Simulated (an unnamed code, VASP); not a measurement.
**One calculation of O, two programs**

```xyz
4
Lattice="-2.3945 0.0000 3.6471 0.0000 -3.3248 0.0000 3.3083 0.0000 3.6471" Properties=species:S:1:pos:R:3 pbc="T T T"
O    -0.2274    0.0000    0.5674
O     0.2295   -1.6624    4.2144
O     1.1412    0.0000    6.7267
O     0.6843   -1.6624    3.0797
```

Alike in both runs: task single point; functional PBE; k mesh 6 × 8 × 5; occupations fermi-dirac, width 0.05 eV; non-collinear spin.

|  | VASP | unnamed code |
| --- | --- | --- |
| version | VASP 6.6.1 | unnamed code |
| potentials or method | VASP PAW PBE potentials, release 64 (O) | PAW with the unnamed code's default frozen-core files, scalar-relativistic |
| plane-wave cutoff (eV) | 520 | 420 |
| valence electrons in the cell | 24 | 24 |

```csv
,VASP,unnamed code,unnamed code less VASP
net moment per atom (μB),0.00,0.00,-0.001
size of the moment on the site where the two differ most (μB),0.80,1.18,+0.379
```

Site moments also hang on the region over which each program counts them. With one functional, cell and mesh, what is left measures potentials, basis and numerics.

Noted on VASP's run: the standard files for N, O and F lose accuracy on very short bonds.

Cost of the runs:

|  | VASP | unnamed code |
| --- | --- | --- |
| wall time | not given | 21 s |
| run on | 4 cores (one MPI rank each) | 2 threads |
| processor | Intel Xeon 6975P-C (Granite Rapids) | Arm Neoverse V1 |
| launch command | `mpirun -np 4 vasp_ncl > vasp.out` | `dft run input.yaml --threads 2 --pin off --max-ram 6144MiB --backend cpu --events-out ev --progress --plain --runs-dir out` |

Each time is that of a single run on a host shared with other jobs, which can slow it. A run may also have computed things that aren't shown. The unnamed code was a development build. These times show the scale of the cost.
